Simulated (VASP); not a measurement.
# Ge3Cl2 (P6/mmm) in VASP: relaxation of cell and atoms with PBE

Aim: the relaxation of cell and atoms of Ge3Cl2 with PBE.

Program: VASP 6.6.1. These are calculated values, not measurements. Logs are shortened: lines on timing, memory, paths and dates and some standing lists are left out, and cuts for length are marked.

## Step 1: The cell of the first run

The structure is hexagonal, space group P6/mmm (No. 191). Conventional cell: a = 5.632 Å, b = 5.632 Å, c = 5.129 Å, α = 90.00°, β = 90.00°, γ = 120.00°. Within 4.3 Å of Ge (site symmetry -6m2) lie 9 Ge at 3.25 to 4.14 Å and 6 Cl at 3.35 Å. Within 2.3 Å of Ge (site symmetry 6/mmm) lie 2 Cl at 1.74 Å. Within 2.2 Å of Cl (site symmetry 6mm) lie 1 Cl at 1.65 Å and 1 Ge at 1.74 Å.

The cell was generated, and may not be a known phase.

## Step 2: Relaxation of cell and atoms, PBE

The input, INCAR:

```
ALGO = Normal
EDIFF = 1E-7
EDIFFG = -0.08
ENCUT = 500
GGA = PE
GGA_COMPAT = False
IBRION = 2
ISIF = 3
ISMEAR = 0
LASPH = True
LCHARG = False
LREAL = False
LWAVE = False
NELM = 120
NELMIN = 4
NSW = 36
PREC = Accurate
SIGMA = 0.2
```

The input, KPOINTS:

```
k-points
0
Gamma
  3 3 3
```

The input, POSCAR:

```
Ge3Cl2
1.0
    5.6315151400      0.0000000000      0.0000000000
   -2.8157575700      4.8770351700      0.0000000000
    0.0000000000      0.0000000000      5.1293518900
Ge Cl
3 2
Direct
    0.3333333300      0.6666666700      0.5000000000
    0.6666666700      0.3333333300      0.5000000000
    0.0000000000      0.0000000000      0.0000000000
    0.0000000000      0.0000000000      0.3391734500
    0.0000000000      0.0000000000      0.6608265500
```

Potentials or basis: VASP PAW PBE potentials, release 64 (Ge_d, Cl).

Launch:

```console
cat potpaw_PBE.64/Ge_d/POTCAR potpaw_PBE.64/Cl/POTCAR > POTCAR
mpirun -np 1 vasp_std > vasp.out
```

OUTCAR:

```text
EDIFF = 1E-7
   EDIFFG = -0.08
   ENCUT = 500
   GGA = PE
   IBRION = 2
   ISIF = 3
   ISMEAR = 0
   LASPH = True
   LREAL = False
   NELM = 120
   NELMIN = 4
   NSW = 36
   PREC = Accurate

 ion  position               nearest neighbor table
   1  0.333  0.667  0.500-
   2  0.667  0.333  0.500-
   3  0.000  0.000  0.000-   4 1.74   5 1.74
   4  0.000  0.000  0.339-   5 1.65   3 1.74
   5  0.000  0.000  0.661-   4 1.65   3 1.74

  LATTYP: Found a hexagonal cell.
 ALAT       =     5.6315151400
 C/A-ratio  =     0.9108298144

  Lattice vectors:

 A1 = (   5.6315151400,   0.0000000000,   0.0000000000)
 A2 = (  -2.8157575700,   4.8770351700,   0.0000000000)
 A3 = (   0.0000000000,   0.0000000000,   5.1293518900)

Analysis of symmetry for initial positions (statically):
=====================================================================
 Subroutine PRICEL returns:
 Original cell was already a primitive cell.

 Routine SETGRP: Setting up the symmetry group for a
 hexagonal supercell.

 Subroutine GETGRP returns: Found 24 space group operations
 (whereof 24 operations were pure point group operations)
 out of a pool of 24 trial point group operations.

The static configuration has the point symmetry D_6h.

Analysis of symmetry for dynamics (positions and initial velocities):
=====================================================================
 Subroutine PRICEL returns:
 Original cell was already a primitive cell.

 Routine SETGRP: Setting up the symmetry group for a
 hexagonal supercell.

 Subroutine GETGRP returns: Found 24 space group operations
 (whereof 24 operations were pure point group operations)
 out of a pool of 24 trial point group operations.

The dynamic configuration has the point symmetry D_6h.

 Subroutine INISYM returns: Found 24 space group operations
 (whereof 24 operations are pure point group operations),
 and found     1 'primitive' translations

----------------------------------------------------------------------------------------

                                     Primitive cell

  volume of cell :     140.8781

  direct lattice vectors                    reciprocal lattice vectors
     5.631515140  0.000000000  0.000000000     0.177572105  0.102521303  0.000000000
    -2.815757570  4.877035170  0.000000000     0.000000000  0.205042606  0.000000000
     0.000000000  0.000000000  5.129351890     0.000000000  0.000000000  0.194956404

  length of vectors
     5.631515140  5.631515137  5.129351890     0.205042606  0.205042606  0.194956404

  position of ions in fractional coordinates (direct lattice)
     0.333333330  0.666666670  0.500000000
     0.666666670  0.333333330  0.500000000
     0.000000000  0.000000000  0.000000000
     0.000000000  0.000000000  0.339173450
     0.000000000  0.000000000  0.660826550

  ion indices of the primitive-cell ions
   primitive index   ion index
                 1           1
                 2           2
                 3           3
                 4           4
                 5           5

----------------------------------------------------------------------------------------

 KPOINTS: k-points

Automatic generation of k-mesh.
 Grid dimensions read from file:
 generate k-points for:    3    3    3

 Generating k-lattice:

  Cartesian coordinates                     Fractional coordinates (reciprocal lattice)
     0.059190702  0.034173768  0.000000000     0.333333333 -0.000000000  0.000000000
     0.000000000  0.068347535  0.000000000     0.000000000  0.333333333  0.000000000
     0.000000000  0.000000000  0.064985468     0.000000000  0.000000000  0.333333333

  Length of vectors
     0.068347535  0.068347535  0.064985468

  Shift w.r.t. Gamma in fractional coordinates (k-lattice)
     0.000000000  0.000000000  0.000000000

 Subroutine IBZKPT returns following result:
 ===========================================

 Found      6 irreducible k-points:

 Following reciprocal coordinates:
            Coordinates               Weight
  0.000000  0.000000  0.000000      1.000000
  0.333333  0.000000  0.000000      6.000000
  0.333333  0.333333  0.000000      2.000000
  0.000000  0.000000  0.333333      2.000000
  0.333333  0.000000  0.333333     12.000000
  0.333333  0.333333  0.333333      4.000000
   k-points           NKPTS =      6   k-points in BZ     NKDIM =      6   number of bands    NBANDS=     33
   number of dos      NEDOS =    301   number of ions     NIONS =      5
   total plane-waves  NPLWV =  70560
   dimension x,y,z NGX =    42 NGY =   42 NGZ =   40
   dimension x,y,z NGXF=    84 NGYF=   84 NGZF=   80
   ions per type =               3   2
   NGX,Y,Z   is equivalent  to a cutoff of  12.40, 12.40, 12.96 a.u.
   NGXF,Y,Z  is equivalent  to a cutoff of  24.80, 24.80, 25.93 a.u.
 SYSTEM =  unknown system
   PREC   = accura    normal or accurate (medium, high low for compatibility)
   ISTART =      0    job   : 0-new  1-cont  2-samecut
   ICHARG =      2    charge: 1-file 2-atom 10-const
   ISPIN  =      1    spin polarized calculation?
   LNONCOLLINEAR =      F non collinear calculations
   LSORBIT =      F    spin-orbit coupling
   LASPH  =      T    aspherical Exc in radial PAW
   ENCUT  =  500.0 eV  36.75 Ry    6.06 a.u.  10.27 10.27  9.35*2*pi/ulx,y,z
   NELM   =    120;   NELMIN=  4; NELMDL= -5     # of ELM steps
   EDIFF  = 0.1E-06   stopping-criterion for ELM
   LREAL  =      F    real-space projection
   EDIFFG = -.8E-01   stopping-criterion for IOM
   NSW    =     36    number of steps for IOM
   IBRION =      2    ionic relax: 0-MD 1-quasi-New 2-CG
   NFREE  =      1    steps in history (QN), initial steepest desc. (CG)
   ISIF   =      3    stress and relaxation
   ISYM   =      2    0-nonsym 1-usesym 2-fastsym
   POTIM  = 0.5000    time-step for ionic-motion
   TEBEG  =    0.0;   TEEND  =   0.0 temperature during run
   PSTRESS=    0.0 pullay stress
   NELECT =      56.0000    total number of electrons
   NUPDOWN=      -1.0000    fix difference up-down
   EMIN   =  10.00;   EMAX   =-10.00  energy-range for DOS
   EFERMI =   0.00;   METHOD = LEGACY
   ISMEAR =     0;   SIGMA  =   0.20  broadening in eV -4-tet -1-fermi 0-gaus
   EFERMI_NEDOS =   21; number of points for ismear=-14 and -15
   IALGO  =     38    algorithm
   IMIX   =      4    mixing-type and parameters
     AMIX     =   0.40;   BMIX     =  1.00
     AMIX_MAG =   1.60;   BMIX_MAG =  1.00
  volume/ion in A,a.u.               =      28.18       190.14
  Fermi-wavevector in a.u.,A,eV,Ry     =   1.203713  2.274688 19.713822  1.448925
  Thomas-Fermi vector in A             =   2.339459
   LORBIT       =      0    0 simple, 1 ext, 2 COOP (PROOUT), +10 PAW based schemes
   GGA     = PE    functional components
   LHFCALC =     F    Hartree Fock is set to
   AEXX    =    0.0000 exact exchange contribution
   IVDW    =     0    specifies the selected vdW correction
   LEPSILON=     F    determine dielectric tensor
   LRPA    =     F    only Hartree local field effects (RPA)
 conjugate gradient relaxation of ions
 non-spin polarized calculation
 Gauss-broadening in eV      SIGMA  =   0.20
  energy-cutoff  :      500.00
  volume of cell :      140.88
 maximum number of plane-waves:      3596
 NGX is ok and might be reduce to    42

--------------------------------------- Ionic step        1  -------------------------------------------

 number of electron      56.0000029 magnetization

 Free energy of the ion-electron system (eV)
  ---------------------------------------------------
  ext. energy  EPLUGINS =         0.00000000
  ---------------------------------------------------
  free energy    TOTEN  =         0.88387541 eV

  energy without entropy =        0.98546936  energy(sigma->0) =        0.93467239

------------------------ aborting loop because EDIFF is reached ----------------------------------------

  FORCE on cell =-STRESS in cart. coord.  units (eV):
  Direction    XX          YY          ZZ          XY          YZ          ZX
  --------------------------------------------------------------------------------------
  -------------------------------------------------------------------------------------
  Total       -2.7029122     -2.7029122     99.7118591      0.0000000      0.0000000      0.0000000
  in kB      -30.7396470    -30.7396470   1134.0018380      0.0000000      0.0000000      0.0000000
  external PRESSURE =     357.5075146 kB  Pullay stress =       0.0000000 kB
[... 24 lines left out ...]
  energy  without entropy=        0.9854693625  energy(sigma->0) =        0.93467239

--------------------------------------- Ionic step        2  -------------------------------------------

 number of electron      55.9999565 magnetization

 E-fermi :  -0.7651     XC(G=0):  -6.0632

 val. band max:       -0.8370428070   @ k =   0.3333   0.0000   0.0000
 cond. band min:      -0.7141090275   @ k =   0.3333   0.3333   0.0000
 fundamental gap:      0.1229337794
 Fermi energy:        -0.7651243797

 k-point     1 :       0.0000    0.0000    0.0000
  band No.  band energies     occupation
      1     -27.0973      2.00000
      2     -27.0973      2.00000
      3     -26.8641      2.00000
      4     -26.8641      2.00000
      5     -26.5045      2.00000
      6     -26.5045      2.00000
[... 276 lines left out ...]
  FREE ENERGIE OF THE ION-ELECTRON SYSTEM (eV)
  ---------------------------------------------------
  free  energy   TOTEN  =       -13.6117807738 eV

  energy  without entropy=      -13.4493766327  energy(sigma->0) =      -13.53057870

[... ionic steps 4 to 13 ...]

--------------------------------------- Ionic step       14  -------------------------------------------

 number of electron      55.9999784 magnetization

------------------------ aborting loop because EDIFF is reached ----------------------------------------

  FORCE on cell =-STRESS in cart. coord.  units (eV):
  Direction    XX          YY          ZZ          XY          YZ          ZX
  --------------------------------------------------------------------------------------
  -------------------------------------------------------------------------------------
  Total       -0.4084403     -0.4084403     -0.4909490      0.0000000     -0.0000000      0.0000000
  in kB       -4.6482342     -4.6482342     -5.5872207      0.0000000     -0.0000000      0.0000000
  external PRESSURE =      -4.9612297 kB  Pullay stress =       0.0000000 kB
[... 63 lines left out ...]
  energy  without entropy=      -15.1556058495  energy(sigma->0) =      -15.20420303

--------------------------------------- Ionic step       16  -------------------------------------------

 number of electron      55.9999784 magnetization

 Free energy of the ion-electron system (eV)
  ---------------------------------------------------
  ext. energy  EPLUGINS =         0.00000000
  ---------------------------------------------------
  free energy    TOTEN  =       -15.25712942 eV

  energy without entropy =      -15.15836737  energy(sigma->0) =      -15.20774839

 E-fermi :   3.0698     XC(G=0):  -8.4888

 val. band max:        3.0666726177   @ k =   0.3333   0.3333   0.3333
 cond. band min:       3.0702218603   @ k =   0.3333   0.0000   0.0000
 fundamental gap:      0.0035492426
 Fermi energy:         3.0698057911

 k-point     1 :       0.0000    0.0000    0.0000
  band No.  band energies     occupation
      1     -22.2474      2.00000
      2     -22.1933      2.00000
      3     -22.1933      2.00000
      4     -22.1200      2.00000
      5     -22.1200      2.00000
      6     -22.1136      2.00000
[... 237 lines left out ...]
  FREE ENERGIE OF THE ION-ELECTRON SYSTEM (eV)
  ---------------------------------------------------
  free  energy   TOTEN  =       -15.2571294157 eV

  energy  without entropy=      -15.1583673659  energy(sigma->0) =      -15.20774839

 reached required accuracy - stopping structural energy minimisation
```

Wall time 11 min (1 thread of Intel Xeon 8481C, shared host); peak memory 0.26 GiB.

What came out:

```
Free energy                           : -15.2571 eV
Relaxed volume                        : 27.93 Å³/atom
Relaxed cell                          : a = 4.461 Å, b = 4.461 Å, c = 8.105 Å, α = 90.00°, β = 90.00°, γ = 120.00°
Space group after relaxing (to 0.1 Å) : P6/mmm (No. 191)
Energy gained by relaxing             : 3228.2 meV/atom
Ionic steps                           : 16
Pressure after relaxing               : 0.0 GPa
Largest force after relaxing          : 0.030 eV/Å
Band gap on the k mesh                : zero (bands 28 and 29 overlap by 1.53 eV)
```

Forces in eV/Å, atoms in the order of the input:
```
Ge   0.000  0.000  0.000
Ge   0.000  0.000  0.000
Ge   0.000  0.000  0.000
Cl   0.000  0.000  0.030
Cl   0.000  0.000 -0.030
```

The path:
| step | energy change (eV) | largest force (eV/Å) | pressure (GPa) | volume (Å³) |
| --- | --- | --- | --- | --- |
| 1 | 0.0000 | 4.9591 | 35.75 | 140.88 |
| 2 | -5.1802 | 0.6122 | -22.47 | 262.18 |
| 3 | -14.4957 | 0.2136 | -2.75 | 205.93 |
| 4 | -14.4975 | 0.1516 | -3.11 | 207.19 |
| 5 | -15.0590 | 0.1868 | -2.90 | 187.60 |
| 6 | -16.0147 | 0.4655 | 3.28 | 134.32 |
| 7 | -16.0225 | 0.1352 | 0.56 | 145.19 |
| 8 | -16.0448 | 0.2619 | 1.60 | 140.30 |
| 9 | -16.0039 | 0.7518 | -2.30 | 141.05 |
| 10 | -16.1004 | 0.5133 | -0.07 | 140.72 |
| 11 | -16.1004 | 0.5062 | -0.02 | 140.71 |
| 12 | -16.1251 | 0.3018 | -0.22 | 140.74 |
| 13 | -16.1389 | 0.0481 | -0.46 | 140.78 |
| 14 | -16.1392 | 0.0075 | -0.50 | 140.78 |
| 15 | -16.1367 | 0.0916 | 0.74 | 137.96 |
| 16 | -16.1410 | 0.0300 | -0.01 | 139.67 |

Final structure:
```cif
data_structure
_symmetry_space_group_name_H-M 'P 1'
_symmetry_Int_Tables_number 1
_cell_length_a 4.4608
_cell_length_b 4.4608
_cell_length_c 8.1050
_cell_angle_alpha 90.000
_cell_angle_beta 90.000
_cell_angle_gamma 120.000
_cell_volume 139.67
loop_
_atom_site_label
_atom_site_type_symbol
_atom_site_fract_x
_atom_site_fract_y
_atom_site_fract_z
_atom_site_occupancy
Ge1 Ge 0.33333 0.66667 0.50000 1
Ge2 Ge 0.66667 0.33333 0.50000 1
Ge3 Ge 0.00000 0.00000 0.00000 1
Cl1 Cl 0.00000 0.00000 0.29441 1
Cl2 Cl 0.00000 0.00000 0.70559 1
```

Caveat: the k points lie up to 0.54 Å⁻¹ apart in the final cell, too coarse for converged energies and pressures of a metal; a cell axis changed by over 15 % at a fixed basis, so the end point is rough.
